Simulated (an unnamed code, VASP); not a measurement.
**TiN in VASP and in the unnamed code**

```
CELL_PARAMETERS angstrom
0.00000 2.08589 2.08589
2.08589 0.00000 2.08589
2.08589 2.08589 0.00000
ATOMIC_POSITIONS crystal
Ti 0.00000 0.00000 0.00000
N 0.50000 0.50000 0.50000
```

Alike in both runs: functional LDA; k mesh 18 × 18 × 18; occupations gaussian, width 0.1 eV; no spin polarisation.

The unnamed code relaxed the structure, and its values are those at the end. VASP's run is a single point on that final structure, the one shown.

```csv
,VASP,unnamed code
version,VASP 6.6.1,unnamed code
potentials or method,"VASP PAW LDA potentials, release 64 (Ti_sv, N_h)","scalar-relativistic, plane waves, PAW"
plane-wave cutoff (eV),1330,420
valence electrons in the cell,17,17
```

|  | VASP | unnamed code | unnamed code less VASP |
| --- | --- | --- | --- |
| gap on the k mesh at the Fermi level (eV) | none | none | - |
| pressure (GPa) | 0.9 | 0.0 | -0.94 |

The unnamed code warns that its potentials were made for another functional, while VASP's fit it. LDA's correlation is that of Perdew and Zunger in VASP and of Perdew and Wang (1992) in the unnamed code. A gap of «none» marks a metal or a gap that the smearing closes.

Time and hardware:

- unnamed code: 2.2 s of wall time on 4 threads of an Intel Xeon 6975P-C (Granite Rapids), started by `dft run input.yaml --threads 4 --pin off --max-ram 10240MiB --backend cpu --events-out ev --progress --plain --runs-dir out`.

Each run was timed once on a host shared with other jobs, which can slow it. The unnamed code's time covers its whole relaxation, of 4 steps. The unnamed code was a development build.
